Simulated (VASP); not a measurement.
# Te2As (P6/mmm) in VASP: further runs

Runs on Te2As. Level: PBE. Tasks: single point.

Everything below comes from runs of VASP 6.6.1. Logs are shortened: lines on timing, memory, paths and dates and some standing lists are left out, and cuts for length are marked.

### 1 The cell of the first run

The structure is hexagonal, space group P6/mmm (No. 191). The conventional cell has a = 5.345 Å, b = 5.345 Å, c = 3.148 Å, α = 90.00°, β = 90.00°, γ = 120.00°. Within 4.1 Å of Te (site symmetry -6m2) lie 5 Te at 3.09 to 3.15 Å and 6 As at 3.46 Å. Within 4.1 Å of As (site symmetry 6/mmm) lie 2 As at 3.15 Å and 12 Te at 3.46 Å.

### 2 Single point, PBE

INCAR reads:

```
PREC = Accurate ; ENCUT = 500
EDIFF = 1E-6 ; ISMEAR = 0
SIGMA = 0.1 ; LREAL = False
LASPH = True ; NELM = 120
ALGO = Normal ; ISIF = 2
LWAVE = False ; LCHARG = False
GGA = PE ; NBANDS = 16
GGA_COMPAT = False
```

KPOINTS reads:

```
Automatic mesh
0
Gamma
  6 6 6
```

POSCAR reads:

```
Te2As
1.0
    5.3449125481      0.0000000000      0.0000000000
   -2.6724562741      4.6288300477      0.0000000000
    0.0000000000      0.0000000000      3.1479453394
Te As
2 1
Direct
    0.3333333333      0.6666666667      0.5000000000
    0.6666666667      0.3333333333      0.5000000000
    0.0000000000      0.0000000000      0.0000000000
```

Potentials or basis: VASP PAW PBE potentials, release 64 (Te, As).

Run with:

```sh
> cat potpaw_PBE.64/Te/POTCAR potpaw_PBE.64/As/POTCAR > POTCAR
> mpirun -np 1 vasp_std > vasp.out
```

OUTCAR:

```text
PREC = Accurate
   ENCUT = 500
   EDIFF = 1E-6
   ISMEAR = 0
   LREAL = False
   LASPH = True
   NELM = 120
   ISIF = 2
   GGA = PE

 ion  position               nearest neighbor table
   1  0.333  0.667  0.500-   2 3.09   2 3.09   2 3.09
   2  0.667  0.333  0.500-   1 3.09   1 3.09   1 3.09
   3  0.000  0.000  0.000-

  LATTYP: Found a hexagonal cell.
 ALAT       =     5.3449125481
 C/A-ratio  =     0.5889610562

  Lattice vectors:

 A1 = (   5.3449125481,   0.0000000000,   0.0000000000)
 A2 = (  -2.6724562741,   4.6288300477,   0.0000000000)
 A3 = (   0.0000000000,   0.0000000000,   3.1479453394)

Analysis of symmetry for initial positions (statically):
=====================================================================
 Subroutine PRICEL returns:
 Original cell was already a primitive cell.

 Routine SETGRP: Setting up the symmetry group for a
 hexagonal supercell.

 Subroutine GETGRP returns: Found 24 space group operations
 (whereof 24 operations were pure point group operations)
 out of a pool of 24 trial point group operations.

The static configuration has the point symmetry D_6h.

Analysis of symmetry for dynamics (positions and initial velocities):
=====================================================================
 Subroutine PRICEL returns:
 Original cell was already a primitive cell.

 Routine SETGRP: Setting up the symmetry group for a
 hexagonal supercell.

 Subroutine GETGRP returns: Found 24 space group operations
 (whereof 24 operations were pure point group operations)
 out of a pool of 24 trial point group operations.

The dynamic configuration has the point symmetry D_6h.

 Subroutine INISYM returns: Found 24 space group operations
 (whereof 24 operations are pure point group operations),
 and found     1 'primitive' translations

----------------------------------------------------------------------------------------

                                     Primitive cell

  volume of cell :      77.8823

  direct lattice vectors                    reciprocal lattice vectors
     5.344912548  0.000000000  0.000000000     0.187093800  0.108018656  0.000000000
    -2.672456274  4.628830048  0.000000000     0.000000000  0.216037312  0.000000000
     0.000000000  0.000000000  3.147945339     0.000000000  0.000000000  0.317667523

  length of vectors
     5.344912548  5.344912548  3.147945339     0.216037312  0.216037312  0.317667523
[... 83 lines left out ...]
   EDIFF  = 0.1E-05   stopping-criterion for ELM
   LREAL  =      F    real-space projection
   EDIFFG = 0.1E-04   stopping-criterion for IOM
   NSW    =      0    number of steps for IOM
   IBRION =     -1    ionic relax: 0-MD 1-quasi-New 2-CG
   NFREE  =      0    steps in history (QN), initial steepest desc. (CG)
   ISIF   =      2    stress and relaxation
   ISYM   =      2    0-nonsym 1-usesym 2-fastsym
   POTIM  = 0.5000    time-step for ionic-motion
   TEBEG  =    0.0;   TEEND  =   0.0 temperature during run
   PSTRESS=    0.0 pullay stress
   NELECT =      17.0000    total number of electrons
   NUPDOWN=      -1.0000    fix difference up-down
   EMIN   =  10.00;   EMAX   =-10.00  energy-range for DOS
   EFERMI =   0.00;   METHOD = LEGACY
   ISMEAR =     0;   SIGMA  =   0.10  broadening in eV -4-tet -1-fermi 0-gaus
   EFERMI_NEDOS =   21; number of points for ismear=-14 and -15
   IALGO  =     38    algorithm
   IMIX   =      4    mixing-type and parameters
     AMIX     =   0.40;   BMIX     =  1.00
     AMIX_MAG =   1.60;   BMIX_MAG =  1.00
  volume/ion in A,a.u.               =      25.96       175.19
  Fermi-wavevector in a.u.,A,eV,Ry     =   0.985700  1.862703 13.219484  0.971605
  Thomas-Fermi vector in A             =   2.117026
   LORBIT       =      0    0 simple, 1 ext, 2 COOP (PROOUT), +10 PAW based schemes
   GGA     = PE    functional components
   LHFCALC =     F    Hartree Fock is set to
   AEXX    =    0.0000 exact exchange contribution
   IVDW    =     0    specifies the selected vdW correction
   LEPSILON=     F    determine dielectric tensor
   LRPA    =     F    only Hartree local field effects (RPA)
 non-spin polarized calculation
 Gauss-broadening in eV      SIGMA  =   0.10
  energy-cutoff  :      500.00
  volume of cell :       77.88
 maximum number of plane-waves:      2016
 NGX is ok and might be reduce to    40

 number of electron      16.9999998 magnetization

 Free energy of the ion-electron system (eV)
  ---------------------------------------------------
  ext. energy  EPLUGINS =         0.00000000
  ---------------------------------------------------
  free energy    TOTEN  =        -9.39110606 eV

  energy without entropy =       -9.37645135  energy(sigma->0) =       -9.38377871

 E-fermi :   7.3609     XC(G=0): -10.1449

 val. band max:        7.3209053984   @ k =   0.5000   0.0000   0.5000
 cond. band min:       7.3786350333   @ k =   0.3333   0.0000   0.0000
 fundamental gap:      0.0577296349
 Fermi energy:         7.3608989499

 k-point     1 :       0.0000    0.0000    0.0000
  band No.  band energies     occupation
      1      -6.9557      2.00000
      2      -3.2227      2.00000
      3      -2.6405      2.00000
      4       2.3500      2.00000
      5       2.3500      2.00000
      6       3.4727      2.00000
[... 433 lines left out ...]
      3      -2.2335      2.00000
      4       1.5923      2.00000
      5       3.0880      2.00000
      6       3.1209      2.00000
[... 8 lines left out ...]
     15      14.1571      0.00000
     16      14.4508      0.00000

 [... further k-points ...]

------------------------ aborting loop because EDIFF is reached ----------------------------------------

  FORCE on cell =-STRESS in cart. coord.  units (eV):
  Direction    XX          YY          ZZ          XY          YZ          ZX
  --------------------------------------------------------------------------------------
  -------------------------------------------------------------------------------------
  Total       -0.0642546     -0.0642546     -0.0031677      0.0000000      0.0000000     -0.0000000
  in kB       -1.3218304     -1.3218304     -0.0651654      0.0000000      0.0000000     -0.0000000
  external PRESSURE =      -0.9029421 kB  Pullay stress =       0.0000000 kB

 VOLUME and BASIS-vectors are now :
 -----------------------------------------------------------------------------
  energy-cutoff  :      500.00
  volume of cell :       77.88
      direct lattice vectors                 reciprocal lattice vectors
     5.344912548  0.000000000  0.000000000     0.187093800  0.108018656  0.000000000
    -2.672456274  4.628830048  0.000000000     0.000000000  0.216037312  0.000000000
     0.000000000  0.000000000  3.147945339     0.000000000  0.000000000  0.317667523

 POSITION                                       TOTAL-FORCE (eV/Angst)
 -----------------------------------------------------------------------------------
     -0.00000      3.08589      1.57397         0.000000      0.000000      0.000000
      2.67246      1.54294      1.57397        -0.000000     -0.000000     -0.000000
      0.00000      0.00000      0.00000         0.000000      0.000000      0.000000
 -----------------------------------------------------------------------------------
    total drift:                                0.000000     -0.000000      0.000000

  FREE ENERGIE OF THE ION-ELECTRON SYSTEM (eV)
  ---------------------------------------------------
  free  energy   TOTEN  =        -9.3911060645 eV

  energy  without entropy=       -9.3764513509  energy(sigma->0) =       -9.38377871
```

Run time: 24 s. Hardware: 1 thread of Intel Xeon (Emerald Rapids), shared host; peak memory 0.2 GiB.

Results:

| Item | Value |
| --- | --- |
| Free energy | -9.3911 eV |
| Pressure | -0.1 GPa |
| Band gap on the k mesh | zero (an odd number of electrons rules out a gap without spin polarisation) |

Caveat: spin-orbit coupling is left out, which moves the levels of the heavy elements; an odd number of electrons without spin polarisation forces a metal; a magnetic or distorted state may lie lower.

### 3 Single point, PBE

This run uses another cell than the first one, of 26.11 Å³/atom.

INCAR reads:

```
SYSTEM = Te2As
ALGO = Normal
EDIFF = 1E-6
ENCUT = 500
GGA = PE
GGA_COMPAT = .False.
ISIF = 2
ISMEAR = 0
LASPH = .True.
LCHARG = .False.
LREAL = .False.
LWAVE = .False.
NBANDS = 16
NELM = 120
PREC = Accurate
SIGMA = 0.1
```

KPOINTS reads:

```
k-points
0
Gamma
  12 12 14
  0 0 0
```

POSCAR reads:

```
Te2As
1.0
    5.4137126281      0.0000000000      0.0000000000
   -2.7068563141      4.6884126647      0.0000000000
    0.0000000000      0.0000000000      3.0866525033
Te As
2 1
Direct
    0.3333333333      0.6666666667      0.5000000000
    0.6666666667      0.3333333333      0.5000000000
    0.0000000000      0.0000000000      0.0000000000
```

Potentials or basis: VASP PAW PBE potentials, release 64 (Te, As).

Run with:

```sh
> cat potpaw_PBE.64/Te/POTCAR potpaw_PBE.64/As/POTCAR > POTCAR
> mpirun -np 1 vasp_std > vasp.out
```

Wall time 66 s (1 thread of Intel Xeon 8481C, shared host); peak memory 0.32 GiB.

It converged, with:

```yaml
Free_energy: -9.4036 eV
Pressure: 0.0 GPa
Band_gap_on_the_k_mesh: zero (an odd number of electrons rules out a gap without spin polarisation)
```

Levels at points of the mesh, in eV from the Fermi level:
```
           k point  band 5  band 6  band 7  band 8  band 9  band 10  band 11  band 12  band 13  band 14
(0.00, 0.00, 0.00)   -5.02   -3.93   -3.93    1.25    3.07     3.07     4.16     4.24     5.93     9.47
(0.50, 0.00, 0.00)   -2.91   -1.95    0.01    0.04    0.61     2.40     2.72     3.79     5.60     7.42
(0.00, 0.00, 0.50)   -3.80   -3.15   -3.15   -2.99   -0.69    -0.69    -0.15    -0.15     3.12     3.12
(0.50, 0.00, 0.50)   -4.74   -4.47   -3.78   -1.11   -0.14     0.91     0.95     1.98     5.21     5.54
```

Caveat: spin-orbit coupling is left out, which moves the levels of the heavy elements; an odd number of electrons without spin polarisation forces a metal; a magnetic or distorted state may lie lower.

The gap in the log of VASP goes by the Fermi energy; the results here count the filled bands.